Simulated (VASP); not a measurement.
Bi: relaxation of cell and atoms with PBEsol+D3(BJ)

The system is Bi.

```xyz
1
Lattice="-1.9814 1.9814 1.9814 1.9814 -1.9814 1.9814 1.9814 1.9814 -1.9814" Properties=species:S:1:pos:R:3 pbc="T T T"
Bi    0.0000    0.0000    0.0000
```

This isn't the form of Bi at room conditions, which is rhombohedral.

```yaml
Program: VASP 6.6.1
Task: relaxation of cell and atoms
Functional: PBEsol
Dispersion: D3(BJ)
Potentials_or_basis: VASP PAW PBE potentials, release 64 (Bi_d)
Cutoff: 500 eV
k_mesh: 14 × 14 × 14
Occupations: methfessel-paxton, width 0.1 eV
Spin: no spin polarisation
Dipole_correction: no
Further_INCAR_settings: ALGO = Normal; EDIFF = 1e-07; IBRION = 2; EDIFFG = -0.03; NSW = 60; ISIF = 3
```

| Item | Value |
| --- | --- |
| Relaxed volume | 28.42 Å³/atom |
| Relaxed cell | a = 3.330 Å, b = 3.330 Å, c = 3.330 Å, α = 109.47°, β = 109.47°, γ = 109.47° |
| Space group after relaxing (to 0.1 Å) | Im-3m (No. 229) |
| Energy gained by relaxing | 46.5 meV/atom |
| Ionic steps | 3 |
| Pressure after relaxing | -0.1 GPa |
| Band gap on the k mesh | zero (an odd number of electrons rules out a gap without spin polarisation) |
| Dispersion energy per atom | -0.576 eV |

The path:
| step | energy change (eV) | largest force (eV/Å) | pressure (GPa) | volume (Å³) |
| --- | --- | --- | --- | --- |
| 1 | 0.0000 | 0.0000 | -5.03 | 31.12 |
| 2 | -0.0281 | 0.0000 | 4.23 | 26.92 |
| 3 | -0.0465 | 0.0000 | -0.06 | 28.42 |

Final structure:
```
Bi
1.0
    -1.92235    1.92235    1.92235
     1.92235   -1.92235    1.92235
     1.92235    1.92235   -1.92235
Bi
1
Direct
  0.00000 0.00000 0.00000
```

Levels at points of the mesh, in eV from the Fermi level:
```tsv
k point	band 3	band 4	band 5	band 6	band 7	band 8	band 9	band 10	band 11
(0.00, 0.00, 0.00)	-22.98	-22.81	-22.81	-14.15	5.86	5.86	5.86	10.40	10.54
(0.50, 0.00, 0.00)	-22.82	-22.82	-22.70	-10.55	-5.58	1.81	3.75	6.36	7.87
(0.50, 0.50, 0.50)	-22.72	-22.72	-22.72	-8.01	-1.96	-1.96	-1.96	3.49	3.49
```

Wall time 87 s on 1 thread of Intel Xeon 8481C, with other jobs on the host, peak memory 0.19 GiB.

Caveat: the PAW data sets were made with another functional, which shifts forces and pressure a little; spin-orbit coupling is left out, which moves the levels of the heavy elements.
